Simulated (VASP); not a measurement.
# Yb (Fm-3m) in VASP: a series of runs

The runs below take Yb through single point, with PBEsol.

Everything below comes from runs of VASP 6.6.1. Logs are shortened: lines on timing, memory, paths and dates and some standing lists are left out, and cuts for length are marked.

## (1) The cell of the first run

Symmetry: Fm-3m, No. 225, cubic system. The conventional cell has a = 5.486 Å, b = 5.486 Å, c = 5.486 Å, α = 90.00°, β = 90.00°, γ = 90.00°. Yb (site symmetry m-3m) has 12 Yb at 3.88 Å within 5.1 Å.

## (2) Single point, PBEsol, collinear spin, ferromagnetic start

The input, INCAR:

```
SYSTEM = Yb
PREC = Accurate
ENCUT = 520
EDIFF = 1E-6
ISMEAR = -1
SIGMA = 0.05
LREAL = .FALSE.
LASPH = .TRUE.
NELM = 150
ALGO = Normal
ISIF = 2
LWAVE = .FALSE.
LCHARG = .FALSE.
ISPIN = 2
MAGMOM = 1
LORBIT = 11
NUPDOWN = 1.0
LMAXMIX = 6
GGA = PS
NBANDS = 22
```

The input, KPOINTS:

```
regular mesh
0
G
  7 7 7
  0 0 0
```

The input, POSCAR:

```
Yb
1.0
    0.0000000000      2.7431000000      2.7431000000
    2.7431000000      0.0000000000      2.7431000000
    2.7431000000      2.7431000000      0.0000000000
Yb
1
Direct
    0.0000000000      0.0000000000      0.0000000000
```

Potentials or basis: VASP PAW PBE potentials, release 64 (Yb).

Run with:

```console
> cat potpaw_PBE.64/Yb/POTCAR > POTCAR
> mpirun -np 1 vasp_std > vasp.out
```

OUTCAR:

```text
SYSTEM = Yb
   PREC = Accurate
   ENCUT = 520
   EDIFF = 1E-6
   ISMEAR = -1
   LREAL = .FALSE.
   LASPH = .TRUE.
   NELM = 150
   ISIF = 2
   ISPIN = 2
   LORBIT = 11
   NUPDOWN = 1.0
   GGA = PS

 ion  position               nearest neighbor table
   1  0.000  0.000  0.000-

  LATTYP: Found a face centered cubic cell.
 ALAT       =     5.4862000000

  Lattice vectors:

 A1 = (   0.0000000000,   2.7431000000,   2.7431000000)
 A2 = (   2.7431000000,   0.0000000000,   2.7431000000)
 A3 = (   2.7431000000,   2.7431000000,   0.0000000000)

Analysis of symmetry for initial positions (statically):
=====================================================================
 Subroutine PRICEL returns:
 Original cell was already a primitive cell.

 Routine SETGRP: Setting up the symmetry group for a
 face centered cubic supercell.

 Subroutine GETGRP returns: Found 48 space group operations
 (whereof 48 operations were pure point group operations)
 out of a pool of 48 trial point group operations.

The static configuration has the point symmetry O_h .

Analysis of symmetry for dynamics (positions and initial velocities):
=====================================================================
 Subroutine PRICEL returns:
 Original cell was already a primitive cell.

 Routine SETGRP: Setting up the symmetry group for a
 face centered cubic supercell.

 Subroutine GETGRP returns: Found 48 space group operations
 (whereof 48 operations were pure point group operations)
 out of a pool of 48 trial point group operations.

The dynamic configuration has the point symmetry O_h .

Analysis of structural, dynamic, and magnetic symmetry:
=====================================================================
 Subroutine PRICEL returns:
 Original cell was already a primitive cell.

 Routine SETGRP: Setting up the symmetry group for a
 face centered cubic supercell.

 Subroutine GETGRP returns: Found 48 space group operations
 (whereof 48 operations were pure point group operations)
 out of a pool of 48 trial point group operations.

The overall configuration has the point symmetry O_h .

 Subroutine INISYM returns: Found 48 space group operations
 (whereof 48 operations are pure point group operations),
 and found     1 'primitive' translations

----------------------------------------------------------------------------------------

                                     Primitive cell

  volume of cell :      41.2814

  direct lattice vectors                    reciprocal lattice vectors
     0.000000000  2.743100000  2.743100000    -0.182275528  0.182275528  0.182275528
[... 96 lines left out ...]
   IALGO  =     38    algorithm
   IMIX   =      4    mixing-type and parameters
     AMIX     =   0.40;   BMIX     =  1.00
     AMIX_MAG =   1.60;   BMIX_MAG =  1.00
  volume/ion in A,a.u.               =      41.28       278.58
  Fermi-wavevector in a.u.,A,eV,Ry     =   1.366345  2.582017 25.400687  1.866898
  Thomas-Fermi vector in A             =   2.492493
   LORBIT       =     11    0 simple, 1 ext, 2 COOP (PROOUT), +10 PAW based schemes
   GGA     = PS    functional components
   LHFCALC =     F    Hartree Fock is set to
   AEXX    =    0.0000 exact exchange contribution
   IVDW    =     0    specifies the selected vdW correction
   LEPSILON=     F    determine dielectric tensor
   LRPA    =     F    only Hartree local field effects (RPA)
 spin polarized calculation
  energy-cutoff  :      520.00
  volume of cell :       41.28
 maximum number of plane-waves:      1139
 NGX is ok and might be reduce to    30

 number of electron      23.9999992 magnetization       1.0000000

 Free energy of the ion-electron system (eV)
  ---------------------------------------------------
  ext. energy  EPLUGINS =         0.00000000
  ---------------------------------------------------
  free energy    TOTEN  =        -3.60544892 eV

  energy without entropy =       -3.54921423  energy(sigma->0) =       -3.57733157

 E-fermi :   0.4657     XC(G=0):  -8.9604

 val. band max:        1.2178732009   @ k =  -0.4286   0.4286   0.1429
 cond. band min:       0.6428264349   @ k =  -0.4286   0.4286   0.1429
 fundamental gap:     -0.5750467660
 Fermi energy:         1.2389638178

 spin component 1

 k-point     1 :       0.0000    0.0000    0.0000
  band No.  band energies     occupation
      1     -51.2222      1.00000
      2     -23.4132      1.00000
      3     -23.4132      1.00000
      4     -23.4132      1.00000
      5      -4.1585      1.00000
      6       0.0055      1.00000
[... 489 lines left out ...]
     21      13.9050      0.00000
     22      15.9002      0.00000
 Fermi energy:         0.4656766042

 spin component 2

 k-point     1 :       0.0000    0.0000    0.0000
  band No.  band energies     occupation
      1     -51.0451      1.00000
      2     -23.2277      1.00000
      3     -23.2277      1.00000
      4     -23.2277      1.00000
      5      -3.4489      1.00000
      6       0.2059      0.99448
[... 489 lines left out ...]
     21      14.5968      0.00000
     22      16.5736      0.00000

------------------------ aborting loop because EDIFF is reached ----------------------------------------

  FORCE on cell =-STRESS in cart. coord.  units (eV):
  Direction    XX          YY          ZZ          XY          YZ          ZX
  --------------------------------------------------------------------------------------
  -------------------------------------------------------------------------------------
  Total       -0.9657658     -0.9657658     -0.9657658     -0.0000000      0.0000000      0.0000000
  in kB      -37.4824091    -37.4824091    -37.4824091     -0.0000000      0.0000000      0.0000000
  external PRESSURE =     -37.4824091 kB  Pullay stress =       0.0000000 kB

 VOLUME and BASIS-vectors are now :
 -----------------------------------------------------------------------------
  energy-cutoff  :      520.00
  volume of cell :       41.28
      direct lattice vectors                 reciprocal lattice vectors
     0.000000000  2.743100000  2.743100000    -0.182275528  0.182275528  0.182275528
     2.743100000  0.000000000  2.743100000     0.182275528 -0.182275528  0.182275528
     2.743100000  2.743100000  0.000000000     0.182275528  0.182275528 -0.182275528

 POSITION                                       TOTAL-FORCE (eV/Angst)
 -----------------------------------------------------------------------------------
      0.00000      0.00000      0.00000         0.000000      0.000000      0.000000
 -----------------------------------------------------------------------------------
    total drift:                               -0.000000     -0.000000     -0.000000

  FREE ENERGIE OF THE ION-ELECTRON SYSTEM (eV)
  ---------------------------------------------------
  free  energy   TOTEN  =        -3.6054489150 eV

  energy  without entropy=       -3.5492142300  energy(sigma->0) =       -3.57733157

 total charge

# of ion       s       p       d       f       tot
--------------------------------------------------
    1        2.207   5.977   0.250  13.567  21.999

 magnetization (x)

# of ion       s       p       d       f       tot
--------------------------------------------------
    1        0.014   0.061   0.149   0.234   0.458
```

stdout:

```text
POSCAR found type information on POSCAR Yb
 POSCAR found :  1 types and       1 ions
 scaLAPACK will be used
 -----------------------------------------------------------------------------
|                                                                             |
|                                                                             |
|     You enforced a specific xc type in the INCAR file but a different       |
|     I HOPE YOU KNOW WHAT YOU ARE DOING!                                     |
|                                                                             |
 -----------------------------------------------------------------------------

 LDA part: xc-table for (Slater+PW92), standard interpolation
 POSCAR, INCAR and KPOINTS ok, starting setup
 FFT: planning ... GRIDC
 FFT: planning ... GRID_SOFT
 FFT: planning ... GRID
 WAVECAR not read
 entering main loop
```

It took 2.2 min on 1 thread of Oxide Virtual Turin-like, shared host; peak memory 0.17 GiB.

What came out:

* Free energy: -3.6054 eV
* Pressure: -3.7 GPa
* Net moment: 1.00 μB per cell
* Site moments: Yb +0.46 μB
* Valence electrons inside the program's atomic spheres: Yb 22.00

Caveat: the cell stands under tension; the PAW data sets were made with another functional, which shifts forces and pressure a little; spin-orbit coupling is left out, which moves the levels of the heavy elements; the total moment is fixed, so each spin has its own Fermi level and the state may be an excited one.

## (3) Single point, PBEsol, collinear spin, ferromagnetic start

The input, INCAR:

```
  PREC = Accurate
  ENCUT = 520
  EDIFF = 1E-6
  ISMEAR = -1
  SIGMA = 0.05
  LREAL = F
  LASPH = T
  NELM = 150
  ALGO = Normal
  ISIF = 2
  LWAVE = F
  LCHARG = F
  ISPIN = 2
  MAGMOM = 1.2
  LORBIT = 11
  NUPDOWN = 1.2
  LMAXMIX = 6
  GGA = PS
  NBANDS = 22
```

The input, KPOINTS:

```
regular mesh
0
Gamma
  7 7 7
```

POSCAR is that of step 2.

Potentials or basis: VASP PAW PBE potentials, release 64 (Yb).

Run with:

```console
> cat potpaw_PBE.64/Yb/POTCAR > POTCAR
> mpirun -np 1 vasp_std > vasp.out
```

Wall time 100 s (1 thread of Oxide Virtual Turin-like, shared host); peak memory 0.17 GiB.

It converged, with:

* Free energy: -3.5223 eV
* Pressure: -4.5 GPa
* Net moment: 1.20 μB per cell
* Site moments: Yb +0.54 μB
* Valence electrons inside the program's atomic spheres: Yb 22.00

Caveat: the cell stands under tension; the PAW data sets were made with another functional, which shifts forces and pressure a little; spin-orbit coupling is left out, which moves the levels of the heavy elements; the total moment is fixed, so each spin has its own Fermi level and the state may be an excited one. The state reached can hang on the start; a lower one may exist.
